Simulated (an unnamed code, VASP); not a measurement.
**Zn2Si3N in VASP and in the unnamed code**

File INCAR:

```
SYSTEM = Zn2Si3N
PREC = Accurate
ENCUT = 600
EDIFF = 1E-7
ISMEAR = 0
SIGMA = 0.1
LREAL = .FALSE.
LASPH = .TRUE.
NELM = 100
ALGO = Normal
ISIF = 3
LWAVE = .FALSE.
LCHARG = .FALSE.
GGA = PE
IBRION = 2
NSW = 90
EDIFFG = -0.04
```

Contents of KPOINTS:

```
Automatic mesh
0
G
  6 6 6
  0 0 0
```

File POSCAR:

```
Zn2Si3N
1.0
    2.5263178600      1.4585702900      3.9865856300
   -2.5263178600      1.4585702900      3.9865856300
    0.0000000000     -2.9171405900      3.9865856300
Zn Si N
2 3 1
Direct
    0.6263859900      0.6263859900      0.6263859900
    0.3736140100      0.3736140100      0.3736140100
    0.0000000000      0.5000000000      0.0000000000
    0.5000000000      0.0000000000      0.0000000000
    0.0000000000      0.0000000000      0.5000000000
    0.0000000000      0.0000000000      0.0000000000
```

Input for the unnamed code:

```yaml
crystal:
  lattice:
    - [2.52631786, 1.45857029, 3.98658563]
    - [-2.52631786, 1.45857029, 3.98658563]
    - [0.0, -2.91714059, 3.98658563]
  atoms:
    - { symbol: Zn, position: [0.62638599, 0.62638599, 0.62638599] }
    - { symbol: Zn, position: [0.37361401, 0.37361401, 0.37361401] }
    - { symbol: Si, position: [0.0, 0.5, 0.0] }
    - { symbol: Si, position: [0.5, 0.0, 0.0] }
    - { symbol: Si, position: [0.0, 0.0, 0.5] }
    - { symbol: "N", position: [0.0, 0.0, 0.0] }
basis:
  ecutwfc: 420
kpoints:
  mp_grid: { grid: [6, 6, 6] }
hamiltonian:
  xc: pbe
scf:
  occupations: { method: gaussian, width: 0.1 }
  lower_state_search: "off"
output:
  forces: true
  stress: true
  eigenvalues: true
relax:
  adjacent_minimum: "off"
  f_tol: 0.04
  max_steps: 70
  cell: { stress_tol: 0.4 }
```

Change from the starting cell: species swapped into the Tb2Al3Co type (R-3m, No. 166).

Alike in both runs: task relaxation of cell and atoms; functional PBE; k mesh 6 × 6 × 6; occupations gaussian, width 0.1 eV; no spin polarisation.

|  | VASP | unnamed code |
| --- | --- | --- |
| version | VASP 6.6.1 | unnamed code |
| potentials or method | VASP PAW PBE potentials, release 64 (Zn, Si, N) | scalar-relativistic, plane waves, PAW |
| plane-wave cutoff (eV) | 600 | 420 |
| valence electrons in the cell | 41 | 41 |

The unnamed code gave:

```
gap on the k mesh at the Fermi level, each at its own relaxed structure (eV)  : none
relaxed volume (Å³/atom)                                                      : 13.98
relaxed length of the cell vector where the two differ most in proportion (Å) : 4.460
```

Task: Which values does VASP return?

Result: gap on the k mesh at the Fermi level, each at its own relaxed structure (eV): none; relaxed volume (Å³/atom): 14.01; relaxed length of the cell vector where the two differ most in proportion (Å): 4.464.

A gap of «none» marks a metal or a gap that the smearing closes.

Time and hardware:

|  | VASP | unnamed code |
| --- | --- | --- |
| wall time | not given | 87 s |
| run on | 1 core | 1 thread |
| processor | Intel Xeon 6975P-C (Granite Rapids) | AMD EPYC 7R43 (Zen 3) |
| launch command | `mpirun -np 1 vasp_std > vasp.out` | `dft run input.yaml --threads 1 --pin off --max-ram 2560MiB --backend cpu --events-out ev --progress --plain --runs-dir out` |

Each time is that of a single run on a shared host, so it is rough. The unnamed code's time covers its whole relaxation, of 12 steps. The unnamed code was a development build. These times show the scale of the cost.
